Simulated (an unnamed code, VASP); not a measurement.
TlCl in VASP and in the unnamed code

File INCAR:

```
SYSTEM = TlCl
ALGO = Normal
EDIFF = 1E-6
ENCUT = 500
GGA = PE
GGA_COMPAT = .FALSE.
ISIF = 2
ISMEAR = -1
LASPH = .TRUE.
LCHARG = .FALSE.
LREAL = .FALSE.
LWAVE = .FALSE.
NBANDS = 17
NELM = 120
PREC = Accurate
SIGMA = 0.02
```

Contents of KPOINTS:

```
k-points
0
G
  8 8 8
  0 0 0
```

POSCAR

```
TlCl
1.0
    3.7821828372      0.0000000000      0.0000000000
    0.0000000000      3.7821828372      0.0000000000
    0.0000000000      0.0000000000      3.7821828372
Tl Cl
1 1
Direct
    0.0000000000      0.0000000000      0.0000000000
    0.5000000000      0.5000000000      0.5000000000
```

Input for the unnamed code:

```yaml
crystal:
  lattice:
    - [3.7821828372, 0.0, 0.0]
    - [0.0, 3.7821828372, 0.0]
    - [0.0, 0.0, 3.7821828372]
  atoms:
    - { symbol: Tl, position: [0.0, 0.0, 0.0] }
    - { symbol: Cl, position: [0.5, 0.5, 0.5] }
kpoints:
  mp_grid: { grid: [8, 8, 8] }
scf:
  occupations: { method: fermi_dirac, width: 0.02 }
hamiltonian:
  xc: pbe
  pseudopotentials: { kind: all_electron, lapw: { basis_error: 0.0005 } }
output:
  forces: true
  stress: true
  eigenvalues: true
```

Change from the starting cell: volume scaled by 0.96.

Alike in both runs: task single point; functional PBE; k mesh 8 × 8 × 8; occupations fermi-dirac, width 0.02 eV; no spin polarisation.

```csv
,VASP,unnamed code
version,VASP 6.6.1,unnamed code
potentials or method,"VASP PAW PBE potentials, release 64 (Tl_d, Cl), cutoff 500 eV","all-electron LAPW, scalar-relativistic"
```

```tsv
	VASP	unnamed code	unnamed code less VASP
gap on the k mesh at the Fermi level (eV)	1.98	1.97	-0.007
pressure (GPa)	2.5	2.6	+0.08
```

The unnamed code ran all-electron here, and VASP with PAW potentials.

Neither program's run includes spin-orbit coupling.

Run times:

- unnamed code: 5.1 s of wall time on 1 thread (processor not recorded), started by `dft run input.yaml --threads 1 --pin off --max-ram 2048MiB --backend cpu --events-out ev --progress --plain --runs-dir out`.

Each time is that of a single run on a shared host, so it is rough. A run may also have computed things that aren't shown. The unnamed code was a development build. These times show the scale of the cost.
